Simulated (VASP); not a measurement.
Wanted: the native input for a VASP 6.6.1 run.

```
Task                    : single point
Functional              : PBE
Potentials or basis     : VASP PAW PBE potentials, release 64 (Au, Sn_d)
Cutoff                  : 400 eV
k mesh                  : 10 × 10 × 10
Occupations             : fermi-dirac, width 0.1 eV
Spin                    : no spin polarisation
Dipole correction       : no
k mesh for the DOS      : 15 × 15 × 15
Occupations for the DOS : tetrahedron
Further INCAR settings  : ALGO = Normal; EDIFF = 1e-06
```

Crystal: SnAu.

```xyz
2
Lattice="3.5101 0.0000 0.0000 0.0000 3.5101 0.0000 0.0000 0.0000 3.5101" Properties=species:S:1:pos:R:3 pbc="T T T"
Au    0.0000    0.0000    0.0000
Sn    1.7550    1.7550    1.7550
```

One way to write it, as run:

POSCAR

```
SnAu
1.0
    3.5100920000      0.0000000000      0.0000000000
    0.0000000000      3.5100920000      0.0000000000
    0.0000000000      0.0000000000      3.5100920000
Au Sn
1 1
Direct
    0.0000000000      0.0000000000      0.0000000000
    0.5000000000      0.5000000000      0.5000000000
```

INCAR.step1

```
SYSTEM = SnAu
PREC     = Accurate       ! precision mode
ENCUT    = 400            ! plane-wave cutoff, eV
EDIFF    = 1E-6           ! SCF threshold, eV
ISMEAR   = -1             ! smearing method
SIGMA    = 0.1            ! smearing width, eV
LREAL    = .False.        ! projectors in reciprocal space
LASPH    = .True.         ! aspherical terms in the spheres
NELM     = 120            ! most SCF steps
ALGO     = Normal         ! electronic algorithm
ISIF     = 2              ! what is computed and relaxed
LWAVE    = .False.        ! write WAVECAR
LCHARG   = .True.         ! write CHGCAR
LMAXMIX  = 4              ! l up to which the mixer works
GGA      = PE             ! functional
NBANDS   = 20             ! bands
GGA_COMPAT= .False.      
NEDOS    = 2001           ! points of the DOS
LORBIT   = 11             ! projections on sites
```

KPOINTS.step1

```
regular mesh
0
Gamma
  10 10 10
  0 0 0
```

INCAR.step2

```
SYSTEM = SnAu
PREC     = Accurate       ! precision mode
ENCUT    = 400            ! plane-wave cutoff, eV
EDIFF    = 1E-6           ! SCF threshold, eV
ISMEAR   = -5             ! smearing method
SIGMA    = 0.1            ! smearing width, eV
LREAL    = .False.        ! projectors in reciprocal space
LASPH    = .True.         ! aspherical terms in the spheres
NELM     = 120            ! most SCF steps
ALGO     = Normal         ! electronic algorithm
ISIF     = 2              ! what is computed and relaxed
LWAVE    = .False.        ! write WAVECAR
LCHARG   = .False.        ! write CHGCAR
LMAXMIX  = 4              ! l up to which the mixer works
GGA      = PE             ! functional
LORBIT   = 10             ! projections on sites
NEDOS    = 2001           ! points of the DOS
ICHARG   = 11             ! starting density
GGA_COMPAT= .False.
```

KPOINTS.step2

```
regular mesh
0
Gamma
  15 15 15
  0 0 0
```

Potentials or basis: VASP PAW PBE potentials, release 64 (Au, Sn_d).

Run with:

```sh
$ cat potpaw_PBE.64/Au/POTCAR potpaw_PBE.64/Sn_d/POTCAR > POTCAR
$ cp INCAR.step1 INCAR
$ cp KPOINTS.step1 KPOINTS
$ mpirun -np 1 vasp_std > vasp.out
$ cp INCAR.step2 INCAR
$ cp KPOINTS.step2 KPOINTS
$ mpirun -np 1 vasp_std > vasp.out
```

It gave:

```
Valence electrons inside the program's atomic spheres : Au 9.65; Sn 12.15
```

Wall time 40 s on 1 thread of Intel Xeon 8481C (shared host), peak memory 0.18 GiB.
